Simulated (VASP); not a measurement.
AcB, 2 atoms in the cell. Symmetry: P-6m2, No. 187, hexagonal system. Conventional cell: a = 4.102 Å, b = 4.102 Å, c = 4.003 Å, α = 90.00°, β = 90.00°, γ = 120.00°. Within 4.2 Å of Ac (site symmetry -6m2) lie 6 B at 3.10 Å and 8 Ac at 4.00 to 4.10 Å. Within 4.2 Å of B (site symmetry -6m2) lie 6 Ac at 3.10 Å and 8 B at 4.00 to 4.10 Å. 

| Item | Value |
| --- | --- |
| Program | VASP 6.6.1 |
| Task | single point |
| Functional | PBE |
| Potentials or basis | VASP PAW PBE potentials, release 64 (Ac, B) |
| Cutoff | 520 eV |
| k mesh | 6 × 6 × 6 |
| Occupations | gaussian, width 0.05 eV |
| Spin | no spin polarisation |
| Dipole correction | no |
| Further INCAR settings | ALGO = Normal; EDIFF = 1e-06; NBANDS = 14 |

Potentials or basis: VASP PAW PBE potentials, release 64 (Ac, B).

The run is started by

```bash
$ cat potpaw_PBE.64/Ac/POTCAR potpaw_PBE.64/B/POTCAR > POTCAR
$ mpirun -np 1 vasp_std > vasp.out
```

Hardware: 1 thread of Intel(R) Xeon(R) 6975P-C (Granite Rapids), with other jobs on the host.

**Question.** How long does it take, and how much memory?

**Answer.** Wall time 11 s on 1 thread of Intel(R) Xeon(R) 6975P-C (Granite Rapids), with other jobs on the host, peak memory 0.2 GiB. Counts: scf iterations 13, k points 28.
